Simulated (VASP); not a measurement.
Write the native input for VASP 6.6.1 that does the following.

```yaml
Task: single point
Functional: PBE
Potentials_or_basis: VASP PAW PBE potentials, release 64 (Si, S)
Cutoff: 500 eV
k_mesh: 6 × 6 × 2
Occupations: gaussian, width 0.01 eV
Spin: no spin polarisation
Dipole_correction: no
Further_INCAR_settings: ALGO = Normal; EDIFF = 1e-06; NBANDS = 15
```

The structure of SiS2 lies in POSCAR:

```
SiS2
1.0
    3.2811377203      0.0000000000      0.0000000000
   -1.6405688601      2.8415486191      0.0000000000
    0.0000000000      0.0000000000      5.8925371536
Si S
1 2
Direct
    0.0000000000      0.0000000000      0.0000000000
    0.3333333333      0.6666666667      0.2228893834
    0.6666666667      0.3333333333      0.7771106166
```

One way to write it, as run:

INCAR

```
ALGO = Normal
EDIFF = 1E-6
ENCUT = 500
GGA = PE
GGA_COMPAT = False
ISIF = 2
ISMEAR = 0
LASPH = True
LCHARG = True
LELF = True
LREAL = False
LVHAR = True
LWAVE = False
NBANDS = 15
NELM = 120
PREC = Accurate
SIGMA = 0.01
```

KPOINTS

```
k-points
0
Gamma
  6 6 2
```

Potentials or basis: VASP PAW PBE potentials, release 64 (Si, S).

The run is started by

```sh
$ cat potpaw_PBE.64/Si/POTCAR potpaw_PBE.64/S/POTCAR > POTCAR
$ mpirun -np 1 vasp_std > vasp.out
```

It gave:

```yaml
Pressure: 2.3 GPa
Largest_force: 0.109 eV/Å
Band_gap_on_the_k_mesh: 1.40 eV, indirect (least direct gap 1.96 eV)
```

Caveat: the k points lie up to 0.53 Å⁻¹ apart; this functional lacks dispersion, which binds the layers, so the pressure and a relaxed spacing across them are unreliable.

Run time: 9.4 s on 1 thread of Intel(R) Xeon(R) Platinum 8259CL CPU @ 2.50GHz (Skylake/Cascade Lake), on a shared host, peak memory 0.16 GiB.
